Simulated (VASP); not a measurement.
# Ga (P6_3/mmc) in VASP: a series of runs, part 2 of 2

VASP 6.6.1.

## 5. Relaxation of cell and atoms, LDA

This run uses another cell than the first one, of 19.59 Å³/atom.

The input, INCAR:

```
PREC = Accurate
ENCUT = 600
EDIFF = 1E-7
ISMEAR = -1
SIGMA = 0.1
LREAL = F
LASPH = T
NELM = 60
ALGO = Normal
ISIF = 3
LWAVE = F
LCHARG = F
IBRION = 2
NSW = 80
EDIFFG = -0.01
```

The input, KPOINTS:

```
Automatic mesh
0
Gamma
  12 12 4
```

The input, POSCAR:

```
Ga
1.0
    3.0261186087      0.0000000000      0.0000000000
   -1.5130593044      2.6206955900      0.0000000000
    0.0000000000      0.0000000000      9.8833033761
Ga
4
Direct
    0.0000000000      0.0000000000      0.0000000000
    0.0000000000      0.0000000000      0.5000000000
    0.3333333333      0.6666666667      0.2500000000
    0.6666666667      0.3333333333      0.7500000000
```

Potentials or basis: VASP PAW LDA potentials, release 64 (Ga_d).

On the command line:

```bash
$ cat potpaw_LDA.64/Ga_d/POTCAR > POTCAR
$ mpirun -np 1 vasp_std > vasp.out
```

OUTCAR:

```text
PREC = Accurate
   ENCUT = 600
   EDIFF = 1E-7
   ISMEAR = -1
   LREAL = F
   LASPH = T
   NELM = 60
   ISIF = 3
   IBRION = 2
   NSW = 80
   EDIFFG = -0.01

 ion  position               nearest neighbor table
   1  0.000  0.000  0.000-
   2  0.000  0.000  0.500-
   3  0.333  0.667  0.250-
   4  0.667  0.333  0.750-

  LATTYP: Found a hexagonal cell.
 ALAT       =     3.0261186087
 C/A-ratio  =     3.2660000000

  Lattice vectors:

 A1 = (   3.0261186087,   0.0000000000,   0.0000000000)
 A2 = (  -1.5130593044,   2.6206955900,   0.0000000000)
 A3 = (   0.0000000000,   0.0000000000,   9.8833033761)

Analysis of symmetry for initial positions (statically):
=====================================================================
 Subroutine PRICEL returns:
 Original cell was already a primitive cell.

 Routine SETGRP: Setting up the symmetry group for a
 hexagonal supercell.

 Subroutine GETGRP returns: Found 24 space group operations
 (whereof 12 operations were pure point group operations)
 out of a pool of 24 trial point group operations.

The static configuration has the point symmetry D_3d.
 The point group associated with its full space group is D_6h.

Analysis of symmetry for dynamics (positions and initial velocities):
=====================================================================
 Subroutine PRICEL returns:
 Original cell was already a primitive cell.

 Routine SETGRP: Setting up the symmetry group for a
 hexagonal supercell.

 Subroutine GETGRP returns: Found 24 space group operations
 (whereof 12 operations were pure point group operations)
 out of a pool of 24 trial point group operations.

The dynamic configuration has the point symmetry D_3d.
 The point group associated with its full space group is D_6h.

 Subroutine INISYM returns: Found 24 space group operations
 (whereof 12 operations are pure point group operations),
[... 132 lines left out ...]
 non-spin polarized calculation
  energy-cutoff  :      600.00
  volume of cell :       78.38
 maximum number of plane-waves:      2658
   NGX = 13   NGY = 13   NGZ = 39

--------------------------------------- Ionic step        1  -------------------------------------------

 number of electron      51.9999973 magnetization

 Free energy of the ion-electron system (eV)
  ---------------------------------------------------
  ext. energy  EPLUGINS =         0.00000000
  ---------------------------------------------------
  free energy    TOTEN  =       -14.04127540 eV

  energy without entropy =      -13.99356126  energy(sigma->0) =      -14.01741833

------------------------ aborting loop because EDIFF is reached ----------------------------------------

  FORCE on cell =-STRESS in cart. coord.  units (eV):
  Direction    XX          YY          ZZ          XY          YZ          ZX
  --------------------------------------------------------------------------------------
  -------------------------------------------------------------------------------------
  Total       -3.0436207     -3.0436207     -3.0484706      0.0000000      0.0000000      0.0000000
  in kB      -62.2151946    -62.2151946    -62.3143309      0.0000000      0.0000000      0.0000000
  external PRESSURE =     -62.2482400 kB  Pullay stress =       0.0000000 kB
[... 95 lines left out ...]
  FREE ENERGIE OF THE ION-ELECTRON SYSTEM (eV)
  ---------------------------------------------------
  free  energy   TOTEN  =       -14.2537425935 eV

  energy  without entropy=      -14.2084667212  energy(sigma->0) =      -14.23110466

[... ionic steps 4 to 12 ...]

--------------------------------------- Ionic step       13  -------------------------------------------

 number of electron      51.9999986 magnetization

------------------------ aborting loop because EDIFF is reached ----------------------------------------
[... 71 lines left out ...]
--------------------------------------- Ionic step       15  -------------------------------------------

 number of electron      52.0000009 magnetization

 Free energy of the ion-electron system (eV)
  ---------------------------------------------------
  ext. energy  EPLUGINS =         0.00000000
  ---------------------------------------------------
  free energy    TOTEN  =       -14.25621233 eV

  energy without entropy =      -14.21580460  energy(sigma->0) =      -14.23600846

 E-fermi :   6.2461     XC(G=0): -11.8121

 val. band max:        6.2398832401   @ k =   0.5000   0.0000   0.2500
 cond. band min:       6.2583440189   @ k =   0.2500   0.2500   0.0000
 fundamental gap:      0.0184607788
 Fermi energy:         6.2460998643

 k-point     1 :       0.0000    0.0000    0.0000
  band No.  band energies     occupation
      1      -8.9814      2.00000
      2      -8.8992      2.00000
      3      -8.8937      2.00000
      4      -8.8857      2.00000
      5      -8.8857      2.00000
      6      -8.8738      2.00000
[... 805 lines left out ...]
     30      11.0223      0.00000
     31      11.7187      0.00000

 [... further k-points ...]
[... 5 lines left out ...]
  --------------------------------------------------------------------------------------
  -------------------------------------------------------------------------------------
  Total        0.0020449      0.0020449     -0.0143984     -0.0000000     -0.0000000      0.0000000
  in kB        0.0476608      0.0476608     -0.3355830     -0.0000000     -0.0000000      0.0000000
  external PRESSURE =      -0.0800871 kB  Pullay stress =       0.0000000 kB
[... 19 lines left out ...]
  FREE ENERGIE OF THE ION-ELECTRON SYSTEM (eV)
  ---------------------------------------------------
  free  energy   TOTEN  =       -14.2562123289 eV

  energy  without entropy=      -14.2158046007  energy(sigma->0) =      -14.23600846

 reached required accuracy - stopping structural energy minimisation
```

OSZICAR:

```text
N       E                     dE             d eps       ncg     rms          rms(c)
DAV:   1     0.347146424963E+03    0.34715E+03   -0.28566E+04  3771   0.342E+03
DAV:   2     0.264398011247E+02   -0.32071E+03   -0.31565E+03  3583   0.569E+02
DAV:   3    -0.129528573830E+02   -0.39393E+02   -0.38926E+02  4045   0.154E+02
[... 137 lines left out ...]
DAV:   5    -0.142562130751E+02    0.20707E-03   -0.13929E-03  4238   0.351E-01    0.214E-02
DAV:   6    -0.142562214590E+02   -0.83839E-05   -0.99791E-05  3789   0.108E-01    0.193E-02
DAV:   7    -0.142562145168E+02    0.69421E-05   -0.64076E-06  4774   0.804E-02    0.103E-02
DAV:   8    -0.142562123831E+02    0.21337E-05   -0.50508E-06  4164   0.233E-02    0.311E-03
DAV:   9    -0.142562123289E+02    0.54175E-07   -0.77695E-07  3739   0.228E-02
  15 F= -.14256212E+02 E0= -.14236008E+02  d E =-.241742E-02
```

CONTCAR:

```text
Ga
   1.00000000000000
     2.9399534185707696    0.0000000000017584   -0.0000000000000001
    -1.4699767093324396    2.5460743464252031    0.0000000000000001
    -0.0000000000000000   -0.0000000000000004    9.1836148510007192
  Ga
     4
Direct
     0.0000000000000000    0.0000000000000000    0.0000000000000000
     0.0000000000000000    0.0000000000000000    0.5000000000000000
     0.3333333332999970    0.6666666667000030    0.2500000000000000
     0.6666666667000030    0.3333333332999970    0.7500000000000000

  0.00000000E+00  0.00000000E+00  0.00000000E+00
  0.00000000E+00  0.00000000E+00  0.00000000E+00
  0.00000000E+00  0.00000000E+00  0.00000000E+00
  0.00000000E+00  0.00000000E+00  0.00000000E+00
```

It took 10 min on 1 thread of Intel Xeon 6975P-C (Granite Rapids), shared host; peak memory 0.25 GiB.

Results:

```yaml
Free_energy: -14.2562 eV
Relaxed_volume: 17.19 Å³/atom
Relaxed_cell: a = 2.940 Å, b = 2.940 Å, c = 9.184 Å, α = 90.00°, β = 90.00°, γ = 120.00°
Space_group_after_relaxing_to_0.1_Å: P6_3/mmc (No. 194)
Energy_gained_by_relaxing: 53.7 meV/atom
Ionic_steps: 15
Pressure_after_relaxing: 0.0 GPa
Band_gap_on_the_k_mesh: zero (bands 26 and 27 overlap by 6.68 eV)
```

Step by step:
| step | energy change (eV) | largest force (eV/Å) | pressure (GPa) | volume (Å³) |
| --- | --- | --- | --- | --- |
| 1 | 0.0000 | 0.0000 | -6.22 | 78.38 |
| 2 | -0.2077 | 0.0000 | -1.14 | 70.06 |
| 3 | -0.2125 | 0.0000 | -0.09 | 68.86 |
| 4 | -0.2125 | 0.0000 | 0.17 | 68.68 |
| 5 | -0.2125 | 0.0000 | -0.07 | 68.87 |
| 6 | -0.2125 | 0.0000 | 0.07 | 68.76 |
| 7 | -0.2125 | 0.0000 | -0.08 | 68.84 |
| 8 | -0.2125 | 0.0000 | -0.02 | 68.80 |
| 9 | -0.2125 | 0.0000 | -0.06 | 68.80 |
| 10 | -0.2125 | 0.0000 | -0.05 | 68.80 |
| 11 | -0.2126 | 0.0000 | -0.06 | 68.80 |
| 12 | -0.2126 | 0.0000 | -0.07 | 68.80 |
| 13 | -0.2127 | 0.0000 | -0.06 | 68.79 |
| 14 | -0.2133 | 0.0000 | -0.06 | 68.78 |
| 15 | -0.2149 | 0.0000 | -0.01 | 68.74 |

Final structure:
```yaml
crystal:
  lattice:
    - [2.93995, 0.00000, 0.00000]
    - [-1.46998, 2.54607, 0.00000]
    - [0.00000, 0.00000, 9.18361]
  atoms:
    - { symbol: Ga, position: [0.00000, 0.00000, 0.00000] }
    - { symbol: Ga, position: [0.00000, 0.00000, 0.50000] }
    - { symbol: Ga, position: [0.33333, 0.66667, 0.25000] }
    - { symbol: Ga, position: [0.66667, 0.33333, 0.75000] }
```

## 6. Summary

```tsv
task	cell	k mesh	cutoff (eV)	gap on the mesh (eV)	pressure (GPa)
single point	a = 3.015, b = 3.015, c = 9.418 Å, angles 90.0, 90.0, 120.0°, 4 atoms	14 × 14 × 4	520	none	-3.9
single point	a = 3.052, b = 3.052, c = 9.533 Å, angles 90.0, 90.0, 120.0°, 4 atoms	14 × 14 × 4	520	none	-5.3
single point	a = 2.939, b = 2.939, c = 9.180 Å, angles 90.0, 90.0, 120.0°, 4 atoms	16 × 16 × 5	520	none	0.1
relaxation of cell and atoms	relaxed from a = 3.026, b = 3.026, c = 9.883 Å, angles 90.0, 90.0, 120.0°, 4 atoms	12 × 12 × 4	600	none	0.0
```

Alike in all rows: level LDA; potentials or basis VASP PAW LDA potentials, release 64 (Ga_d); no spin polarisation; smearing fermi-dirac 0.1 eV.

Caveats: the cell stands under tension (at least some runs).

Absolute energies hang on the potentials; compare differences alone.

The gap in the log of VASP goes by the Fermi energy; the results here count the filled bands.